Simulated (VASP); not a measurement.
# Si36BMo18 (a cell with a defect) in VASP: a series of runs, part 2 of 2

VASP 6.6.1. The steps go on from the part before.

**3. Single point, PBE**

The input, INCAR:

```
SYSTEM = Si36BMo18
PREC     = Accurate       ! precision mode
ENCUT    = 520            ! plane-wave cutoff, eV
EDIFF    = 1E-7           ! SCF threshold, eV
ISMEAR   = 1              ! smearing method
SIGMA    = 0.1            ! smearing width, eV
LREAL    = Auto         
LASPH    = .True.         ! aspherical terms in the spheres
NELM     = 100            ! most SCF steps
ALGO     = Normal         ! electronic algorithm
ISIF     = 2              ! what is computed and relaxed
LWAVE    = .False.        ! write WAVECAR
LCHARG   = .True.         ! write CHGCAR
GGA      = PE             ! functional
LELF     = .True.         ! ELF
LVHAR    = .True.       
NBANDS   = 232            ! bands
LUSENCCL = .False.
```

The input, KPOINTS:

```
Automatic mesh
0
Gamma
  2 2 2
  0 0 0
```

The input, POSCAR:

```
Si36BMo18
1.0
    9.6508102900      0.0000000000      0.0000000000
    0.0000000000      9.6508102900      0.0000000000
   -3.2169367600     -3.2169367600      7.8733419800
Si Mo B
36 18 1
Direct
    0.2234273683      0.2242103077      0.1632211586
    0.1402071992      0.1138732446      0.3402942495
    0.2228844024      0.2213578985      0.6660311483
    0.1112675381      0.1108968957      0.8336675857
    0.2229672486      0.5553424485      0.1647488453
    0.1153733500      0.4485420585      0.3362799440
    0.2211546236      0.5555655075      0.6644635802
    0.1132378016      0.4448780374      0.8311060305
    0.2234652216      0.8854905653      0.1631991857
    0.1153973533      0.7774130606      0.3364818913
    0.2215578515      0.8894701621      0.6655327577
    0.1114005420      0.7793289134      0.8341467977
    0.5522860568      0.2241608627      0.1631533348
    0.4450087963      0.1120593441      0.3342053485
    0.5551602187      0.2229231418      0.6663161607
    0.4464430397      0.1112914925      0.8352116568
    0.5539595723      0.5555015154      0.1649577782
    0.4453731125      0.4469111181      0.3347104707
    0.5554498792      0.5582399040      0.6669324174
    0.4426327433      0.4454304358      0.8327405334
    0.5523260882      0.8855169710      0.1633890670
    0.4455325592      0.7779109714      0.3349233409
    0.5559991602      0.8876371164      0.6685656502
    0.4452986164      0.7797259756      0.8352055603
    0.8869327369      0.2470697809      0.1591093088
    0.7537880809      0.1139467811      0.3405558919
    0.8887237858      0.2226748420      0.6660129858
    0.7782097659      0.1121502531      0.8336663156
    0.8888209784      0.5558359850      0.1654622654
    0.7767198363      0.4485852129      0.3365147871
    0.8895925149      0.5544286372      0.6644618020
    0.7779539622      0.4457134659      0.8333539959
    0.8870099510      0.8606549619      0.1593959723
    0.7766746461      0.7774539589      0.3364656339
    0.8899824566      0.8896076695      0.6660099375
    0.7795212956      0.7779988327      0.8336533605
    0.0003918526      0.0020908809      0.0039866171
   -0.0012134588      0.0004707522      0.4956827749
    0.0010759601      0.3347205872     -0.0018922079
   -0.0015445057      0.3296356651      0.4940840891
    0.0016346286      0.6651598464     -0.0013122763
    0.0001813208      0.6675129548      0.4998033884
    0.3333595472      0.0006930763     -0.0001309482
    0.3357176905     -0.0007574761      0.5009845895
    0.3329212581      0.3335676287     -0.0020221400
    0.3351369657      0.3353684488      0.4999126178
    0.3328523210      0.6662674336     -0.0013638427
    0.3346176986      0.6680246254      0.5010406013
    0.6712214435      0.0024192595      0.0055800955
    0.6661620528     -0.0002062424      0.5015593137
    0.6654553958      0.3350017961     -0.0010653672
    0.6658810230      0.3354291849      0.5007432689
    0.6655081041      0.6657427995     -0.0002298897
    0.6673153977      0.6679577272      0.5017000417
   -0.0833139416      0.0841762433      0.2498367282
```

Potentials or basis: VASP PAW PBE potentials, release 64 (Si, Mo_sv, B).

Command:

```
> cat potpaw_PBE.64/Si/POTCAR potpaw_PBE.64/Mo_sv/POTCAR potpaw_PBE.64/B/POTCAR > POTCAR
> mpirun -np 1 vasp_std > vasp.out
```

OUTCAR:

```text
SYSTEM = Si36BMo18
   PREC = Accurate
   ENCUT = 520
   EDIFF = 1E-7
   ISMEAR = 1
   LREAL = Auto
   LASPH = .True.
   NELM = 100
   ISIF = 2
   GGA = PE

 ion  position               nearest neighbor table
   1  0.223  0.224  0.163-   2 2.55  45 2.59   4 2.59  43 2.61  39 2.62  18 2.63  37 2.63  14 2.65
                             6 2.65  46 2.65
   2  0.140  0.114  0.340-  55 2.00  46 2.47  44 2.47   1 2.55   9 2.55   3 2.58  37 2.66  40 2.73
                            38 2.74  14 2.96  33 2.99  25 3.00
   3  0.223  0.221  0.666-   2 2.58  45 2.61   8 2.62  20 2.62  44 2.63  38 2.63   4 2.63  16 2.64
                            40 2.64  46 2.65
[... 2107 lines left out ...]
  in kB       28.9744089     28.9691465     12.2779120      1.9840437      2.9777411      2.9800071
  external PRESSURE =      23.4071558 kB  Pullay stress =       0.0000000 kB

 VOLUME and BASIS-vectors are now :
 -----------------------------------------------------------------------------
  energy-cutoff  :      520.00
  volume of cell :      733.31
      direct lattice vectors                 reciprocal lattice vectors
     9.650810290  0.000000000  0.000000000     0.103618242 -0.000000000  0.042336956
     0.000000000  9.650810290  0.000000000    -0.000000000  0.103618242  0.042336956
    -3.216936760 -3.216936760  7.873341980     0.000000000  0.000000000  0.127010868

 POSITION                                       TOTAL-FORCE (eV/Angst)
 -----------------------------------------------------------------------------------
      1.63118      1.63874      1.28510        -0.006565      0.001280      0.003878
      0.25841      0.00426      2.67925         0.001026      0.004157     -0.013682
      0.00843     -0.00630      5.24389         0.001917      0.005673      0.003661
     -1.60803     -1.61161      6.56375        -0.004475     -0.003148     -0.002260
      1.62183      4.82952      1.29712        -0.000180      0.000840      0.004570
      0.03165      3.24700      2.64765        -0.001594     -0.001082     -0.005498
[... 47 lines left out ...]
      4.82620      4.83240      3.95006        -0.003246     -0.003695      0.000429
      8.04305      0.00866      1.96705         0.007668     -0.006477     -0.000160
 -----------------------------------------------------------------------------------
    total drift:                                0.004909     -0.009313     -0.008457

  FREE ENERGIE OF THE ION-ELECTRON SYSTEM (eV)
  ---------------------------------------------------
  free  energy   TOTEN  =      -423.0654322770 eV

  energy  without entropy=     -423.0560781222  energy(sigma->0) =     -423.06231423
```

OSZICAR:

```text
N       E                     dE             d eps       ncg     rms          rms(c)
DAV:   1     0.358029699375E+04    0.35803E+04   -0.21768E+05  3984   0.166E+03
[... 14 lines left out ...]
DAV:  16    -0.423065437069E+03   -0.15659E-05   -0.32303E-05  4592   0.161E-02    0.165E-02
DAV:  17    -0.423065434640E+03    0.24295E-05   -0.68858E-06  4584   0.913E-03    0.813E-03
DAV:  18    -0.423065433265E+03    0.13744E-05   -0.10598E-06  4216   0.322E-03    0.461E-03
DAV:  19    -0.423065432578E+03    0.68714E-06   -0.29070E-07  3264   0.141E-03    0.130E-03
DAV:  20    -0.423065432358E+03    0.22029E-06   -0.54135E-08  2280   0.661E-04    0.742E-04
DAV:  21    -0.423065432249E+03    0.10861E-06   -0.21703E-08  2232   0.385E-04    0.253E-04
DAV:  22    -0.423065432277E+03   -0.27903E-07   -0.58792E-09  2168   0.190E-04
   1 F= -.42306543E+03 E0= -.42306231E+03  d E =-.935415E-02
```

stdout:

```text
Offloading initialized ...    1 GPUs detected
 POSCAR found type information on POSCAR SiMoB
 POSCAR found :  3 types and      55 ions
 scaLAPACK will be used selectively (only on CPU)
 LDA part: xc-table for (Slater+PW92), standard interpolation
 POSCAR, INCAR and KPOINTS ok, starting setup
 FFT: planning ... GRIDC
 FFT: planning ... GRID_SOFT
 FFT: planning ... GRID
 WAVECAR not read
 entering main loop
```

Wall time 5.8 min (1 × NVIDIA H100 80GB with 1 thread of AMD EPYC 7R13 (Zen 3), shared host); peak memory 2.2 GiB.

Results:

```
Free energy            : -423.0654 eV
Pressure               : 2.3 GPa
Largest force          : 0.020 eV/Å
Band gap on the k mesh : zero (an odd number of electrons rules out a gap without spin polarisation)
```

Forces on the atoms (eV/Å):
```
Si  -0.007  0.001  0.004
Si   0.001  0.004 -0.014
Si   0.002  0.006  0.004
Si  -0.004 -0.003 -0.002
Si   0.000  0.001  0.005
Si  -0.002 -0.001 -0.005
Si   0.001  0.002  0.000
Si  -0.002 -0.004 -0.011
Si   0.000  0.004  0.003
Si  -0.004 -0.002 -0.004
Si   0.001  0.003  0.003
Si  -0.004 -0.003 -0.003
Si   0.007 -0.003  0.009
Si   0.013 -0.006 -0.001
Si   0.005  0.002  0.005
Si  -0.002 -0.002 -0.004
Si   0.005  0.001  0.005
Si  -0.001 -0.004 -0.003
Si   0.003  0.000  0.005
Si  -0.002 -0.003 -0.004
Si   0.003  0.003  0.005
Si  -0.001 -0.001 -0.005
Si   0.005  0.003  0.010
Si   0.001 -0.002  0.001
Si  -0.004 -0.014  0.011
Si   0.014  0.005 -0.011
Si   0.003  0.004 -0.001
Si  -0.005 -0.004 -0.001
Si   0.003 -0.011  0.003
Si   0.003 -0.006 -0.009
Si   0.001  0.002  0.004
Si  -0.003 -0.004 -0.006
Si  -0.003  0.001  0.011
Si  -0.003  0.005 -0.003
Si   0.002  0.004  0.003
Si  -0.005 -0.003 -0.006
Mo   0.000  0.004  0.000
Mo  -0.003  0.002  0.002
Mo   0.010  0.005  0.005
Mo  -0.005  0.014  0.014
Mo   0.006  0.007  0.003
Mo   0.000 -0.003  0.003
Mo   0.002  0.002 -0.002
Mo  -0.007 -0.004 -0.003
Mo   0.004  0.002 -0.001
Mo  -0.006 -0.002  0.003
Mo   0.002  0.001  0.000
Mo  -0.003 -0.003 -0.001
Mo  -0.012  0.006 -0.013
Mo  -0.007 -0.009 -0.002
Mo  -0.001  0.008 -0.002
Mo  -0.009  0.001  0.002
Mo   0.003  0.006 -0.004
Mo  -0.003 -0.004  0.000
B    0.008 -0.006  0.000
```

Caveat: the k points lie up to 0.40 Å⁻¹ apart, too coarse for converged energies and pressures of a metal; an odd number of electrons without spin polarisation forces a metal; a magnetic or distorted state may lie lower.
